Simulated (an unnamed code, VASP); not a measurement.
MgO: VASP beside the unnamed code

Contents of INCAR:

```
SYSTEM = MgO
ALGO = Normal
EDIFF = 1E-6
ENCUT = 840
GGA = PE
GGA_COMPAT = .False.
ISIF = 2
ISMEAR = 0
IVDW = 12
LASPH = .True.
LCHARG = .True.
LELF = .True.
LREAL = .False.
LVHAR = .True.
LWAVE = .False.
NBANDS = 15
NELM = 120
PREC = Accurate
SIGMA = 0.02
```

File KPOINTS:

```
k-points
0
Gamma
  10 10 10
  0 0 0
```

POSCAR

```
MgO
1.0
    0.0000000000      2.1651408508      2.1651408508
    2.1651408508      0.0000000000      2.1651408508
    2.1651408508      2.1651408508      0.0000000000
Mg O
1 1
Direct
    0.0000000000      0.0000000000      0.0000000000
    0.5000000000      0.5000000000      0.5000000000
```

Input for the unnamed code:

```yaml
crystal:
  lattice:
    - [0.0, 2.1651408508, 2.1651408508]
    - [2.1651408508, 0.0, 2.1651408508]
    - [2.1651408508, 2.1651408508, 0.0]
  atoms:
    - { symbol: Mg, position: [0.0, 0.0, 0.0] }
    - { symbol: O, position: [0.5, 0.5, 0.5] }
basis:
  ecutwfc: 420
kpoints:
  mp_grid: { grid: [10, 10, 10] }
hamiltonian:
  xc: pbe
  dispersion: d3bj
  pseudopotentials: { kind: paw }
scf:
  occupations: { method: gaussian, width: 0.02 }
output:
  forces: true
  stress: true
  eigenvalues: true
```

Alike in both runs: task single point; functional PBE; dispersion D3(BJ); k mesh 10 × 10 × 10; occupations gaussian, width 0.02 eV; no spin polarisation.

|  | VASP | unnamed code |
| --- | --- | --- |
| version | VASP 6.6.1 | unnamed code |
| potentials or method | VASP PAW PBE potentials, release 64 (Mg_sv, O) | scalar-relativistic, plane waves, PAW |
| plane-wave cutoff (eV) | 840 | 420 |
| valence electrons in the cell | 16 | 16 |

```tsv
	VASP	unnamed code	unnamed code less VASP
gap on the k mesh at the Fermi level (eV)	3.98	3.98	+0.005
least direct gap on the mesh (eV)	3.98	3.98	+0.005
pressure (GPa)	-11.5	-11.5	+0.03
```

Run times:

|  | VASP | unnamed code |
| --- | --- | --- |
| wall time | not given | 0.25 s |
| run on | 1 core | 4 threads |
| processor | Intel Xeon Platinum 8375C (Ice Lake) | Intel Xeon 6975P-C (Granite Rapids) |
| launch command | `mpirun -np 1 vasp_std > vasp.out` | `dft run input.yaml --threads 4 --pin off --max-ram 10240MiB --backend cpu --events-out ev --progress --plain --runs-dir out` |

Each run was timed once on a shared host, so it is rough. A run may also have computed things that aren't shown. The unnamed code was a development build.
